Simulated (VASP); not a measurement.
A run of VASP 6.6.1 is set up as follows.

Contents of INCAR:

```
PREC = Accurate
ENCUT = 500
EDIFF = 1E-6
ISMEAR = -1
SIGMA = 0.1
LREAL = F
LASPH = T
NELM = 120
ALGO = Normal
ISIF = 2
LWAVE = F
LCHARG = T
GGA = RE
LELF = T
LVHAR = T
NBANDS = 18
GGA_COMPAT = F
```

The input KPOINTS:

```
regular mesh
0
Gamma
  9 9 9
```

POSCAR

```
Y
1.0
    0.0000000000      3.6221947637      3.6221947637
    3.6221947637      0.0000000000      3.6221947637
    3.6221947637      3.6221947637      0.0000000000
Y
2
Direct
    0.1250000000      0.1250000000      0.1250000000
    0.8750000000      0.8750000000      0.8750000000
```

Potentials or basis: VASP PAW PBE potentials, release 64 (Y_sv).

The run is started by

```sh
$ cat potpaw_PBE.64/Y_sv/POTCAR > POTCAR
$ mpirun -np 1 vasp_std > vasp.out
```

(1) Estimate the pressure.

(2) What does it give for the band gap on the k mesh?

## Answers

(1) 0.2 GPa.

(2) zero (bands 11 and 12 overlap by 0.73 eV).

Caveat: the PAW data sets were made with another functional, which shifts forces and pressure a little.

Run time: the revPBE single point behind this (2 atoms in its input) needed 66 s of wall time on one MPI rank of Intel Xeon (Emerald Rapids). The host was shared with other jobs, which can slow a run.
